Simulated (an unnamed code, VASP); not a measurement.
## One calculation of Cd2Sn, two programs

```
CELL_PARAMETERS angstrom
1.85464 1.07078 6.61566
-1.85464 1.07078 6.61566
0.00000 -2.14155 6.61566
ATOMIC_POSITIONS crystal
Cd 0.77980 0.77980 0.77980
Cd 0.22020 0.22020 0.22020
Sn 0.00000 0.00000 0.00000
```

Alike in both runs: functional PBE; k mesh 6 × 6 × 6; occupations gaussian, width 0.1 eV; no spin polarisation.

The unnamed code relaxed the structure, and its values are those at the end. VASP's run is a single point on that final structure, the one shown.

```csv
,VASP,unnamed code
version,VASP 6.6.1,unnamed code
potentials or method,"VASP PAW PBE potentials, release 64 (Cd, Sn_d)","scalar-relativistic, plane waves, PAW"
plane-wave cutoff (eV),520,420
valence electrons in the cell,38,54
```

```csv
,VASP,unnamed code,unnamed code less VASP
gap on the k mesh at the Fermi level (eV),none,none,-
pressure (GPa),0.2,0.1,-0.15
rms of the force components (eV/Å),0.005,0.009,+0.0037
```

A gap of «none» marks a metal or a gap that the smearing closes. VASP's potentials hold 38 valence electrons a cell and the unnamed code's 54, so a difference there can come from the potentials and not from the codes.

Run times:

- unnamed code: 47 s of wall time on 1 thread of an Arm Neoverse V1, started by `dft run input.yaml --threads 1 --pin off --max-ram 2560MiB --backend cpu --events-out ev --progress --plain --runs-dir out`.

Each time is that of a single run on a shared host, so it is rough. The unnamed code's time covers its whole relaxation, of 10 steps. The unnamed code was a development build. These times show the scale of the cost.
